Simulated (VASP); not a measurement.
Runs of VASP 6.6.1 on Cu. The structure is that of space group Fm-3m (No. 225), or close to it. The cells are those of the table. 

```tsv
cell	further INCAR settings	gap on the mesh (eV)	pressure (GPa)
a = 2.515, b = 2.565, c = 3.677 Å, 2 atoms	ALGO = Fast; EDIFF = 1e-07; NBANDS = 18	none	2.2
a = 2.464, b = 2.464, c = 3.717 Å, 2 atoms	ALGO = Fast; EDIFF = 1e-07; NBANDS = 18	none	10.2
a = 2.464, b = 2.464, c = 3.820 Å, 2 atoms	ALGO = Fast; EDIFF = 1e-06; NBANDS = 18	none	6.4
a = 2.515, b = 2.565, c = 3.677 Å, 2 atoms	ALGO = Fast; EDIFF = 1e-06; NBANDS = 18	none	(b)
a = 2.515, b = 2.579, c = 3.648 Å, 2 atoms	ALGO = Fast; EDIFF = 1e-07; NBANDS = 18	none	(a)
a = 2.567, b = 2.567, c = 3.630 Å, 2 atoms	ALGO = Fast; EDIFF = 1e-06; NBANDS = 18	none	1.0
a = 2.413, b = 2.413, c = 3.760 Å, 2 atoms	ALGO = Fast; EDIFF = 1e-06; NBANDS = 18	none	17.8
a = 2.515, b = 2.515, c = 3.724 Å, 2 atoms	ALGO = Fast; EDIFF = 1e-06; NBANDS = 18	none	3.3
```

Alike in all rows: task single point; level PBE; potentials or basis VASP PAW PBE potentials, release 64 (Cu); no spin polarisation; k mesh 20 × 20 × 14; cutoff (eV) 520; smearing gaussian 0.1 eV.

**Question.** Fill in the values left out.

**Answer.** (a) 2.9; (b) 2.3.

Caveats: the stress differs along the axes, from 7 to 12 GPa (at least some runs); the stress differs along the axes, from 1 to 9 GPa (at least some runs); the stress differs along the axes, from 11 to 21 GPa (at least some runs); the cell stands under pressure (at least some runs).

A gap of «none» marks levels without a gap at the run's occupations.

Cost: 8 timed runs behind this (PBE single point; inputs of 2 atoms) needed 3.8 to 6 min of wall time each (median 4.7 min), on one MPI rank of AMD EPYC 7R43 (Zen 3) or Intel Xeon Platinum 8375C (Ice Lake). Launch command: `mpirun -np 1 vasp_std > vasp.out`. The hosts were shared with other jobs, which can slow a run.
